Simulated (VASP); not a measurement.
Write the native input for VASP 6.6.1 that does the following.

* Task: single point
* Functional: PBE
* Potentials or basis: VASP PAW PBE potentials, release 64 (Si, B)
* Cutoff: 520 eV
* k mesh: 4 × 4 × 4
* Occupations: gaussian, width 0.2 eV
* Spin: no spin polarisation
* Dipole correction: no
* Further INCAR settings: ALGO = Normal; EDIFF = 1e-07; NBANDS = 32

The structure of SiB2 lies in POSCAR:

```
SiB2
1.0
    5.0814532677     -2.3959680038      0.1950615144
    5.0814532677      2.3959680038      0.1950615144
   -3.1933151020      0.0000000000      4.7628002492
Si B
4 8
Direct
    0.6163965284      0.1220941143      0.7240720743
    0.3836034716      0.8779058857      0.2759279257
    0.8779058857      0.3836034716      0.2759279257
    0.1220941143      0.6163965284      0.7240720743
    0.2095786658      0.2095786658      0.0521478519
    0.8002586155      0.4267368515      0.8913881767
    0.4267368515      0.8002586155      0.8913881767
    0.7904213342      0.7904213342      0.9478521481
    0.1997413845      0.5732631485      0.1086118233
    0.5732631485      0.1997413845      0.1086118233
    0.0289608800      0.0289608800      0.6753561559
    0.9710391200      0.9710391200      0.3246438441
```

The input as run:

INCAR

```
PREC = Accurate
ENCUT = 520
EDIFF = 1E-7
ISMEAR = 0
SIGMA = 0.2
LREAL = False
LASPH = True
NELM = 100
ALGO = Normal
ISIF = 2
LWAVE = False
LCHARG = True
GGA = PE
LELF = True
LVHAR = True
NBANDS = 32
```

KPOINTS

```
regular mesh
0
Gamma
  4 4 4
```

Potentials or basis: VASP PAW PBE potentials, release 64 (Si, B).

Run with:

```console
$ cat potpaw_PBE.64/Si/POTCAR potpaw_PBE.64/B/POTCAR > POTCAR
$ mpirun -np 1 vasp_std > vasp.out
```

It gave:

```json
{
 "Pressure": "-0.2 GPa",
 "Largest force": "0.060 eV/Å",
 "Band gap on the k mesh": "zero (bands 20 and 21 overlap by 1.33 eV)"
}
```

Caveat: the k points lie up to 0.37 Å⁻¹ apart, too coarse for converged energies and pressures of a metal.

Run time: 2.6 min on 1 thread of AMD EPYC 7R13 Processor (Zen 3), with other jobs on the host, peak memory 0.27 GiB.
